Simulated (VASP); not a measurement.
# Sb (Fm-3m) in VASP: a series of runs

Sb is run at these levels: PBEsol; tasks: single point, relaxation of cell and atoms.

Everything below comes from runs of VASP 6.6.1. Logs are shortened: lines on timing, memory, paths and dates and some standing lists are left out, and cuts for length are marked.

### Step 1. The cell of the first run

Symmetry: Fm-3m, No. 225, cubic system. The conventional cell has a = 4.417 Å, b = 4.417 Å, c = 4.417 Å, α = 90.00°, β = 90.00°, γ = 90.00°. Sb (site symmetry m-3m) has 12 Sb at 3.12 Å within 4.1 Å.

This isn't the form of Sb at room conditions, which is rhombohedral.

### Step 2. Single point, PBEsol (21.54 Å³/atom)

File INCAR:

```
PREC = Accurate
ENCUT = 500
EDIFF = 1E-6
ISMEAR = -1
SIGMA = 0.08
LREAL = False
LASPH = True
NELM = 120
ALGO = Normal
ISIF = 2
LWAVE = False
LCHARG = False
GGA = PS
NBANDS = 8
GGA_COMPAT = False
```

File KPOINTS:

```
regular mesh
0
Gamma
  15 15 15
```

File POSCAR:

```
Sb
1.0
    0.0000000000      2.2083533056      2.2083533056
    2.2083533056      0.0000000000      2.2083533056
    2.2083533056      2.2083533056      0.0000000000
Sb
1
Direct
    0.0000000000      0.0000000000      0.0000000000
```

Potentials or basis: VASP PAW PBE potentials, release 64 (Sb).

The run is started by

```console
$ cat potpaw_PBE.64/Sb/POTCAR > POTCAR
$ mpirun -np 1 vasp_std > vasp.out
```

OUTCAR:

```text
PREC = Accurate
   ENCUT = 500
   EDIFF = 1E-6
   ISMEAR = -1
   LREAL = False
   LASPH = True
   NELM = 120
   ISIF = 2
   GGA = PS

 ion  position               nearest neighbor table
   1  0.000  0.000  0.000-

  LATTYP: Found a face centered cubic cell.
 ALAT       =     4.4167066112

  Lattice vectors:

 A1 = (   0.0000000000,   2.2083533056,   2.2083533056)
 A2 = (   2.2083533056,   0.0000000000,   2.2083533056)
 A3 = (   2.2083533056,   2.2083533056,   0.0000000000)

Analysis of symmetry for initial positions (statically):
=====================================================================
 Subroutine PRICEL returns:
 Original cell was already a primitive cell.

 Routine SETGRP: Setting up the symmetry group for a
 face centered cubic supercell.

 Subroutine GETGRP returns: Found 48 space group operations
 (whereof 48 operations were pure point group operations)
 out of a pool of 48 trial point group operations.

The static configuration has the point symmetry O_h .

Analysis of symmetry for dynamics (positions and initial velocities):
=====================================================================
 Subroutine PRICEL returns:
 Original cell was already a primitive cell.

 Routine SETGRP: Setting up the symmetry group for a
 face centered cubic supercell.

 Subroutine GETGRP returns: Found 48 space group operations
 (whereof 48 operations were pure point group operations)
 out of a pool of 48 trial point group operations.

The dynamic configuration has the point symmetry O_h .

 Subroutine INISYM returns: Found 48 space group operations
 (whereof 48 operations are pure point group operations),
 and found     1 'primitive' translations

----------------------------------------------------------------------------------------

                                     Primitive cell

  volume of cell :      21.5395

  direct lattice vectors                    reciprocal lattice vectors
     0.000000000  2.208353306  2.208353306    -0.226413047  0.226413047  0.226413047
     2.208353306  0.000000000  2.208353306     0.226413047 -0.226413047  0.226413047
     2.208353306  2.208353306  0.000000000     0.226413047  0.226413047 -0.226413047

  length of vectors
     3.123083195  3.123083195  3.123083195     0.392158900  0.392158900  0.392158900

  position of ions in fractional coordinates (direct lattice)
     0.000000000  0.000000000  0.000000000
[... 75 lines left out ...]
   NELM   =    120;   NELMIN=  2; NELMDL= -5     # of ELM steps
   EDIFF  = 0.1E-05   stopping-criterion for ELM
   LREAL  =      F    real-space projection
   EDIFFG = 0.1E-04   stopping-criterion for IOM
   NSW    =      0    number of steps for IOM
   IBRION =     -1    ionic relax: 0-MD 1-quasi-New 2-CG
   NFREE  =      0    steps in history (QN), initial steepest desc. (CG)
   ISIF   =      2    stress and relaxation
   ISYM   =      2    0-nonsym 1-usesym 2-fastsym
   POTIM  = 0.5000    time-step for ionic-motion
   TEBEG  =    0.0;   TEEND  =   0.0 temperature during run
   PSTRESS=    0.0 pullay stress
   NELECT =       5.0000    total number of electrons
   NUPDOWN=      -1.0000    fix difference up-down
   EMIN   =  10.00;   EMAX   =-10.00  energy-range for DOS
   EFERMI =   0.00;   METHOD = LEGACY
   ISMEAR =    -1;   SIGMA  =   0.08  broadening in eV -4-tet -1-fermi 0-gaus
   EFERMI_NEDOS =   21; number of points for ismear=-14 and -15
   IALGO  =     38    algorithm
   IMIX   =      4    mixing-type and parameters
     AMIX     =   0.40;   BMIX     =  1.00
     AMIX_MAG =   1.60;   BMIX_MAG =  1.00
  volume/ion in A,a.u.               =      21.54       145.36
  Fermi-wavevector in a.u.,A,eV,Ry     =   1.006127  1.901305 13.773072  1.012292
  Thomas-Fermi vector in A             =   2.138850
   LORBIT       =      0    0 simple, 1 ext, 2 COOP (PROOUT), +10 PAW based schemes
   GGA     = PS    functional components
   LHFCALC =     F    Hartree Fock is set to
   AEXX    =    0.0000 exact exchange contribution
   IVDW    =     0    specifies the selected vdW correction
   LEPSILON=     F    determine dielectric tensor
   LRPA    =     F    only Hartree local field effects (RPA)
 non-spin polarized calculation
  energy-cutoff  :      500.00
  volume of cell :       21.54
 maximum number of plane-waves:       560
   NGX = 11   NGY = 11   NGZ = 11

 number of electron       5.0000000 magnetization

 Free energy of the ion-electron system (eV)
  ---------------------------------------------------
  ext. energy  EPLUGINS =         0.00000000
  ---------------------------------------------------
  free energy    TOTEN  =        -4.05505191 eV

  energy without entropy =       -4.04325970  energy(sigma->0) =       -4.04915581

 E-fermi :  11.6516     XC(G=0): -11.3264

 val. band max:       11.6009614770   @ k =  -0.2667   0.4000   0.1333
 cond. band min:      11.6537597476   @ k =   0.4000   0.2667   0.1333
 fundamental gap:      0.0527982705
 Fermi energy:        11.6515855772

 k-point     1 :       0.0000    0.0000    0.0000
  band No.  band energies     occupation
      1      -3.3251      2.00000
      2      18.7109      0.00000
      3      18.7109      0.00000
      4      18.7109      0.00000
      5      21.7428      0.00000
      6      22.3847      0.00000
      7      22.3847      0.00000
      8      22.3847      0.00000
[... 243 lines left out ...]
 k-point    24 :       0.2000    0.1333    0.0000
  band No.  band energies     occupation
      1      -2.3546      2.00000
      2      14.4827      0.00000
      3      15.8682      0.00000
      4      16.7939      0.00000
      5      19.3191      0.00000
      6      21.0876      0.00000
      7      25.0910      0.00000
      8      25.7694      0.00000

 [... further k-points ...]

------------------------ aborting loop because EDIFF is reached ----------------------------------------

  FORCE on cell =-STRESS in cart. coord.  units (eV):
  Direction    XX          YY          ZZ          XY          YZ          ZX
  --------------------------------------------------------------------------------------
  -------------------------------------------------------------------------------------
  Total        2.8080453      2.8080453      2.8080453      0.0000000     -0.0000000      0.0000000
  in kB      208.8714212    208.8714212    208.8714212      0.0000000     -0.0000000      0.0000000
  external PRESSURE =     208.8714212 kB  Pullay stress =       0.0000000 kB

 VOLUME and BASIS-vectors are now :
 -----------------------------------------------------------------------------
  energy-cutoff  :      500.00
  volume of cell :       21.54
      direct lattice vectors                 reciprocal lattice vectors
     0.000000000  2.208353306  2.208353306    -0.226413047  0.226413047  0.226413047
     2.208353306  0.000000000  2.208353306     0.226413047 -0.226413047  0.226413047
     2.208353306  2.208353306  0.000000000     0.226413047  0.226413047 -0.226413047

 POSITION                                       TOTAL-FORCE (eV/Angst)
 -----------------------------------------------------------------------------------
      0.00000      0.00000      0.00000         0.000000      0.000000      0.000000
 -----------------------------------------------------------------------------------
    total drift:                                0.000000     -0.000000     -0.000000

  FREE ENERGIE OF THE ION-ELECTRON SYSTEM (eV)
  ---------------------------------------------------
  free  energy   TOTEN  =        -4.0550519071 eV

  energy  without entropy=       -4.0432597039  energy(sigma->0) =       -4.04915581
```

OSZICAR:

```text
N       E                     dE             d eps       ncg     rms          rms(c)
DAV:   1     0.468780394925E+01    0.46878E+01   -0.17578E+03  1968   0.413E+02
DAV:   2    -0.397853310451E+01   -0.86663E+01   -0.82416E+01  2664   0.546E+01
DAV:   3    -0.406463375755E+01   -0.86101E-01   -0.84738E-01  2376   0.602E+00
DAV:   4    -0.406480729912E+01   -0.17354E-03   -0.17353E-03  3072   0.324E-01
DAV:   5    -0.406480744491E+01   -0.14579E-06   -0.14730E-06  2400   0.674E-03    0.253E+00
DAV:   6    -0.405876470262E+01    0.60427E-02   -0.53299E-04  2808   0.115E-01    0.150E+00
DAV:   7    -0.405505822673E+01    0.37065E-02   -0.13414E-03  2184   0.179E-01    0.274E-02
DAV:   8    -0.405505275251E+01    0.54742E-05   -0.18580E-05  3080   0.340E-02    0.723E-03
DAV:   9    -0.405505190707E+01    0.84544E-06   -0.46109E-07  1984   0.391E-03
   1 F= -.40550519E+01 E0= -.40491558E+01  d E =-.117922E-01
```

stdout:

```text
POSCAR found type information on POSCAR Sb
 POSCAR found :  1 types and       1 ions
 scaLAPACK will be used
 -----------------------------------------------------------------------------
|                                                                             |
|                                                                             |
|     You enforced a specific xc type in the INCAR file but a different       |
|     I HOPE YOU KNOW WHAT YOU ARE DOING!                                     |
|                                                                             |
 -----------------------------------------------------------------------------

 LDA part: xc-table for (Slater+PW92), standard interpolation
 POSCAR, INCAR and KPOINTS ok, starting setup
 FFT: planning ... GRIDC
 FFT: planning ... GRID_SOFT
 FFT: planning ... GRID
 WAVECAR not read
 entering main loop
```

It took 10 s on 1 thread of Intel Xeon 8481C, shared host; peak memory 0.15 GiB.

Results:

| Property | Result |
| --- | --- |
| Free energy | -4.0551 eV |
| Pressure | 20.9 GPa |
| Band gap on the k mesh | zero (an odd number of electrons rules out a gap without spin polarisation) |

Levels at points of the mesh, in eV from the Fermi level:
```
           k point  band 1  band 2  band 3  band 4  band 5  band 6  band 7
(0.00, 0.00, 0.00)  -14.98    7.06    7.06    7.06   10.09   10.73   10.73
```

Caveat: the cell stands under pressure; the PAW data sets were made with another functional, which shifts forces and pressure a little; spin-orbit coupling is left out, which moves the levels of the heavy elements; an odd number of electrons without spin polarisation forces a metal; a magnetic or distorted state may lie lower.

### Step 3. Single point, PBEsol

This run uses another cell than the first one, of 21.48 Å³/atom.

File INCAR:

```
SYSTEM = Sb
PREC = Accurate
ENCUT = 500
EDIFF = 1E-6
ISMEAR = -1
SIGMA = 0.08
LREAL = .False.
LASPH = .True.
NELM = 120
ALGO = Normal
ISIF = 2
LWAVE = .False.
LCHARG = .True.
GGA = PS
LELF = .True.
LVHAR = .True.
NBANDS = 8
GGA_COMPAT = .False.
```

File KPOINTS:

```
Automatic mesh
0
Gamma
  15 15 15
  0 0 0
```

File POSCAR:

```
Sb
1.0
    0.0000000000      2.2064083907      2.2064083907
    2.2064083907      0.0000000000      2.2064083907
    2.2064083907      2.2064083907      0.0000000000
Sb
1
Direct
    0.0000000000      0.0000000000      0.0000000000
```

Potentials or basis: VASP PAW PBE potentials, release 64 (Sb).

The run is started by

```console
$ cat potpaw_PBE.64/Sb/POTCAR > POTCAR
$ mpirun -np 1 vasp_std > vasp.out
```

OUTCAR:

```text
SYSTEM = Sb
   PREC = Accurate
   ENCUT = 500
   EDIFF = 1E-6
   ISMEAR = -1
   LREAL = .False.
   LASPH = .True.
   NELM = 120
   ISIF = 2
   GGA = PS

 ion  position               nearest neighbor table
   1  0.000  0.000  0.000-

  LATTYP: Found a face centered cubic cell.
 ALAT       =     4.4128167814

  Lattice vectors:

 A1 = (   0.0000000000,   2.2064083907,   2.2064083907)
 A2 = (   2.2064083907,   0.0000000000,   2.2064083907)
 A3 = (   2.2064083907,   2.2064083907,   0.0000000000)

Analysis of symmetry for initial positions (statically):
=====================================================================
 Subroutine PRICEL returns:
 Original cell was already a primitive cell.

 Routine SETGRP: Setting up the symmetry group for a
 face centered cubic supercell.

 Subroutine GETGRP returns: Found 48 space group operations
 (whereof 48 operations were pure point group operations)
 out of a pool of 48 trial point group operations.

The static configuration has the point symmetry O_h .

Analysis of symmetry for dynamics (positions and initial velocities):
=====================================================================
 Subroutine PRICEL returns:
 Original cell was already a primitive cell.

 Routine SETGRP: Setting up the symmetry group for a
 face centered cubic supercell.

 Subroutine GETGRP returns: Found 48 space group operations
 (whereof 48 operations were pure point group operations)
 out of a pool of 48 trial point group operations.

The dynamic configuration has the point symmetry O_h .

 Subroutine INISYM returns: Found 48 space group operations
 (whereof 48 operations are pure point group operations),
 and found     1 'primitive' translations

----------------------------------------------------------------------------------------

                                     Primitive cell

[... 107 lines left out ...]
     AMIX     =   0.40;   BMIX     =  1.00
     AMIX_MAG =   1.60;   BMIX_MAG =  1.00
  volume/ion in A,a.u.               =      21.48       144.97
  Fermi-wavevector in a.u.,A,eV,Ry     =   1.007014  1.902981 13.797364  1.014078
  Thomas-Fermi vector in A             =   2.139793
   LORBIT       =      0    0 simple, 1 ext, 2 COOP (PROOUT), +10 PAW based schemes
   GGA     = PS    functional components
   LHFCALC =     F    Hartree Fock is set to
   AEXX    =    0.0000 exact exchange contribution
   IVDW    =     0    specifies the selected vdW correction
   LEPSILON=     F    determine dielectric tensor
   LRPA    =     F    only Hartree local field effects (RPA)
 non-spin polarized calculation
  energy-cutoff  :      500.00
  volume of cell :       21.48
 maximum number of plane-waves:       560
   NGX = 11   NGY = 11   NGZ = 11

 number of electron       5.0000000 magnetization

 Free energy of the ion-electron system (eV)
  ---------------------------------------------------
  ext. energy  EPLUGINS =         0.00000000
  ---------------------------------------------------
  free energy    TOTEN  =        -4.04756656 eV

  energy without entropy =       -4.03576614  energy(sigma->0) =       -4.04166635

 E-fermi :  11.6934     XC(G=0): -11.3385

 val. band max:       11.6409331764   @ k =  -0.2667   0.4000   0.1333
 cond. band min:      11.6940791468   @ k =   0.4000   0.2667   0.1333
 fundamental gap:      0.0531459704
 Fermi energy:        11.6934097840

 k-point     1 :       0.0000    0.0000    0.0000
  band No.  band energies     occupation
      1      -3.3094      2.00000
      2      18.7761      0.00000
      3      18.7761      0.00000
      4      18.7761      0.00000
      5      21.7821      0.00000
      6      22.4370      0.00000
      7      22.4370      0.00000
      8      22.4370      0.00000
[... 243 lines left out ...]
 k-point    24 :       0.2000    0.1333    0.0000
  band No.  band energies     occupation
      1      -2.3367      2.00000
      2      14.5349      0.00000
      3      15.9217      0.00000
      4      16.8554      0.00000
      5      19.3653      0.00000
      6      21.1338      0.00000
      7      25.1497      0.00000
      8      25.8329      0.00000

 [... further k-points ...]

------------------------ aborting loop because EDIFF is reached ----------------------------------------

  FORCE on cell =-STRESS in cart. coord.  units (eV):
  Direction    XX          YY          ZZ          XY          YZ          ZX
  --------------------------------------------------------------------------------------
  -------------------------------------------------------------------------------------
  Total        2.8559673      2.8559673      2.8559673      0.0000000      0.0000000      0.0000000
  in kB      212.9982909    212.9982909    212.9982909      0.0000000      0.0000000      0.0000000
  external PRESSURE =     212.9982909 kB  Pullay stress =       0.0000000 kB

 VOLUME and BASIS-vectors are now :
 -----------------------------------------------------------------------------
  energy-cutoff  :      500.00
  volume of cell :       21.48
      direct lattice vectors                 reciprocal lattice vectors
     0.000000000  2.206408391  2.206408391    -0.226612626  0.226612626  0.226612626
     2.206408391  0.000000000  2.206408391     0.226612626 -0.226612626  0.226612626
     2.206408391  2.206408391  0.000000000     0.226612626  0.226612626 -0.226612626

 POSITION                                       TOTAL-FORCE (eV/Angst)
 -----------------------------------------------------------------------------------
      0.00000      0.00000      0.00000         0.000000      0.000000      0.000000
 -----------------------------------------------------------------------------------
    total drift:                               -0.000000      0.000000     -0.000000

  FREE ENERGIE OF THE ION-ELECTRON SYSTEM (eV)
  ---------------------------------------------------
  free  energy   TOTEN  =        -4.0475665562 eV

  energy  without entropy=       -4.0357661360  energy(sigma->0) =       -4.04166635
```

It took 9.5 s on 1 thread of Intel Xeon 8481C, shared host; peak memory 0.15 GiB.

What came out:

| Quantity | Value |
| --- | --- |
| Free energy | -4.0476 eV |
| Pressure | 21.3 GPa |
| Band gap on the k mesh | zero (an odd number of electrons rules out a gap without spin polarisation) |

Levels at points of the mesh, in eV from the Fermi level:
```
           k point  band 1  band 2  band 3  band 4  band 5
(0.00, 0.00, 0.00)  -15.00    7.08    7.08    7.08   10.09
```

Caveat: the cell stands under pressure; the PAW data sets were made with another functional, which shifts forces and pressure a little; spin-orbit coupling is left out, which moves the levels of the heavy elements; an odd number of electrons without spin polarisation forces a metal; a magnetic or distorted state may lie lower.

### Step 4. Relaxation of cell and atoms, PBEsol, target pressure 21 GPa, at which the enthalpy is minimised

File INCAR:

```
PREC = Accurate
ENCUT = 500
EDIFF = 1E-7
ISMEAR = -1
SIGMA = 0.08
LREAL = False
LASPH = True
NELM = 120
ALGO = Normal
ISIF = 3
LWAVE = False
LCHARG = False
GGA = PS
IBRION = 2
NSW = 60
EDIFFG = -0.005
PSTRESS = 210.0
GGA_COMPAT = False
NELMIN = 4
```

File KPOINTS:

```
Automatic mesh
0
Gamma
  15 15 15
```

File POSCAR:

```
Sb
1.0
    0.0000000000      2.2083533056      2.2083533056
    2.2083533056      0.0000000000      2.2083533056
    2.2083533056      2.2083533056      0.0000000000
Sb
1
Direct
    0.0000000000      0.0000000000      0.0000000000
```

The run is started by

```console
$ cat potpaw_PBE.64/Sb/POTCAR > POTCAR
$ mpirun -np 1 vasp_std > vasp.out
```

Wall time 14 s (1 thread of Intel Xeon 8481C, shared host); peak memory 0.15 GiB.

Results (log left out):

```
Free energy                                                : -4.0529 eV
Relaxed volume                                             : 21.52 Å³/atom
Relaxed cell                                               : a = 3.122 Å, b = 3.122 Å, c = 3.122 Å, α = 60.00°, β = 60.00°, γ = 60.00°
Space group after relaxing (to 0.1 Å)                      : Fm-3m (No. 225)
Energy change on relaxing (the run minimises the enthalpy) : +2.2 meV/atom
Ionic steps                                                : 3
Pressure after relaxing                                    : 21.0 GPa
Band gap on the k mesh                                     : zero (an odd number of electrons rules out a gap without spin polarisation)
```

The path:
| step | energy change (eV) | largest force (eV/Å) | pressure (GPa) | volume (Å³) |
| --- | --- | --- | --- | --- |
| 1 | 0.0000 | 0.0000 | 20.89 | 21.54 |
| 2 | 0.0062 | 0.0000 | 21.23 | 21.49 |
| 3 | 0.0022 | 0.0000 | 21.01 | 21.52 |

Final structure:
```cif
data_structure
_symmetry_space_group_name_H-M 'P 1'
_symmetry_Int_Tables_number 1
_cell_length_a 3.1223
_cell_length_b 3.1223
_cell_length_c 3.1223
_cell_angle_alpha 60.000
_cell_angle_beta 60.000
_cell_angle_gamma 60.000
_cell_volume 21.52
loop_
_atom_site_label
_atom_site_type_symbol
_atom_site_fract_x
_atom_site_fract_y
_atom_site_fract_z
_atom_site_occupancy
Sb1 Sb 0.00000 0.00000 0.00000 1
```

Levels at points of the mesh, in eV from the Fermi level:
```csv
k point,band 1,band 2,band 3,band 4,band 5
"(0.00, 0.00, 0.00)",-14.98,7.07,7.07,7.07,10.09
```

Caveat: the cell is relaxed towards a set pressure, so the run minimises the enthalpy, not the energy; the PAW data sets were made with another functional, which shifts forces and pressure a little; spin-orbit coupling is left out, which moves the levels of the heavy elements; an odd number of electrons without spin polarisation forces a metal; a magnetic or distorted state may lie lower.

(Continued in part 2 of 2.)

The gap in the log of VASP goes by the Fermi energy; the results here count the filled bands.